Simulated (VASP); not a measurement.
# Er3Se: relaxation of cell and atoms with PBE

Crystal: Er3Se.

```
Er Se
1.0
     3.56437    0.00000    0.00000
     0.00000    3.56437    0.00000
     0.00000    0.00000    8.32633
Er Se
3 1
Direct
  0.50000 0.50000 0.78897
  0.00000 0.00000 0.50000
  0.50000 0.50000 0.21103
  0.00000 0.00000 0.00000
```

The cell was generated, and may not be a known phase.

```yaml
Program: VASP 6.6.1
Task: relaxation of cell and atoms
Functional: PBE
Potentials_or_basis: VASP PAW PBE potentials, release 64 (Er_3, Se), 4f in core
Cutoff: 500 eV
k_mesh: 14 × 14 × 6
Occupations: gaussian, width 0.1 eV
Spin: no spin polarisation
Dipole_correction: no
Further_INCAR_settings: ALGO = Normal; EDIFF = 1e-07; IBRION = 2; EDIFFG = -0.01; NSW = 100; ISIF = 3
```

```yaml
Relaxed_volume: 26.79 Å³/atom
Relaxed_cell: a = 3.565 Å, b = 3.565 Å, c = 8.434 Å, α = 90.00°, β = 90.00°, γ = 90.00°
Space_group_after_relaxing_to_0.1_Å: P4/mmm (No. 123)
Energy_gained_by_relaxing: 0.8 meV/atom
Ionic_steps: 7
Pressure_after_relaxing: 0.0 GPa
Band_gap_on_the_k_mesh: zero (an odd number of electrons rules out a gap without spin polarisation)
```

Step by step:
```csv
step,energy change (eV),largest force (eV/Å),pressure (GPa),volume (Å³)
1,0.0000,0.0256,0.62,105.78
2,-0.0025,0.0001,-0.17,107.35
3,-0.0026,0.0043,-0.04,107.07
4,-0.0030,0.0044,-0.02,107.08
5,-0.0033,0.0236,0.01,107.12
6,-0.0033,0.0153,0.00,107.14
7,-0.0034,0.0013,0.00,107.18
```

Final structure:
```yaml
crystal:
  lattice:
    - [3.56484, 0.00000, 0.00000]
    - [0.00000, 3.56484, 0.00000]
    - [0.00000, 0.00000, 8.43391]
  atoms:
    - { symbol: Er, position: [0.50000, 0.50000, 0.78923] }
    - { symbol: Er, position: [0.00000, 0.00000, 0.50000] }
    - { symbol: Er, position: [0.50000, 0.50000, 0.21077] }
    - { symbol: Se, position: [0.00000, 0.00000, 0.00000] }
```

Levels at points of the mesh, in eV from the Fermi level:
```
           k point  band 13  band 14  band 15  band 16  band 17  band 18  band 19  band 20
(0.00, 0.00, 0.00)    -2.55    -2.55    -1.63    -1.07    -0.02     0.44     1.05     1.31
(0.50, 0.00, 0.00)    -2.27    -2.24    -2.02    -0.48     0.23     0.51     1.17     1.40
(0.50, 0.50, 0.00)    -4.43    -1.82    -0.91    -0.46    -0.46     0.89     1.01     1.01
(0.00, 0.00, 0.50)    -2.55    -2.55    -2.20    -0.72    -0.66     0.13     0.67     1.49
(0.50, 0.00, 0.50)    -2.25    -2.12    -1.70    -0.87     0.07     0.54     0.86     1.54
(0.50, 0.50, 0.50)    -4.57    -1.29    -0.35    -0.32    -0.32     0.14     0.67     0.67
```

Wall time 26 min on 1 thread of AMD EPYC 7R43 64-Core Processor (Zen 3), on a shared host, peak memory 0.39 GiB.

Caveat: spin-orbit coupling is left out, which moves the levels of the heavy elements; the 4f electrons are frozen in the core, so they carry no moment and show no levels; the run has no spin polarisation. With open d or f shells a metallic result of PBE can be an artefact of self-interaction; +U or a hybrid may open a gap.
